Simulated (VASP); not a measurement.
Set up this calculation in VASP 6.6.1, as the native input.

```
Task                   : single point
Functional             : PBEsol
Potentials or basis    : VASP PAW PBE potentials, release 64 (Ti_sv, Co)
Cutoff                 : 550 eV
k mesh                 : 10 × 10 × 10
Occupations            : gaussian, width 0.1 eV
Spin                   : no spin polarisation
Dipole correction      : no
Second try             : not_converged
Further INCAR settings : ALGO = All; EDIFF = 1e-06; NBANDS = 39
```

The structure of TiCo2 lies in POSCAR:

```
TiCo2
1.0
   -0.0614309690      3.2394597646      3.3008907336
    3.2394597646     -0.0614309690      3.3008907336
    3.1780287956      3.1780287956      0.0000000000
Ti Co
2 4
Direct
    0.4992268692      0.4992268692      0.5007836160
    0.7507731308      0.7507731308      0.7492163840
    0.1250000000      0.1250000000      0.1250000000
    0.6250000000      0.1250000000      0.1250000000
    0.1250000000      0.1250000000      0.6250000000
    0.1250000000      0.6250000000      0.1250000000
```

This cell differs from its parent crystal: uniaxial strain along c: -3.0 %.

One way to write it, as run:

INCAR

```
  PREC = Accurate
  ENCUT = 550
  EDIFF = 1E-6
  ISMEAR = 0
  SIGMA = 0.1
  LREAL = F
  LASPH = T
  NELM = 300
  ALGO = All
  ISIF = 2
  LWAVE = F
  LCHARG = T
  GGA = PS
  LVHAR = T
  NBANDS = 39
  GGA_COMPAT = F
  ISEARCH = 1
  KPAR = 4
```

KPOINTS

```
regular mesh
0
Gamma
  10 10 10
```

Potentials or basis: VASP PAW PBE potentials, release 64 (Ti_sv, Co).

Command:

```console
$ cat potpaw_PBE.64/Ti_sv/POTCAR potpaw_PBE.64/Co/POTCAR > POTCAR
$ mpirun -np 4 vasp_std > vasp.out
```

It gave:

```
Pressure               : 3.2 GPa
Largest force          : 0.025 eV/Å
Band gap on the k mesh : zero (bands 30 and 31 overlap by 0.70 eV)
```

Caveat: the cell differs from its parent crystal (uniaxial strain along c: -3.0 %); the cell stands under pressure; the PAW data sets were made with another functional, which shifts forces and pressure a little; the run has no spin polarisation.

Run time: 13 min on 4 MPI ranks on Intel(R) Xeon(R) Platinum 8259CL CPU @ 2.50GHz (Skylake/Cascade Lake) (shared host), peak memory 1.4 GiB a rank.
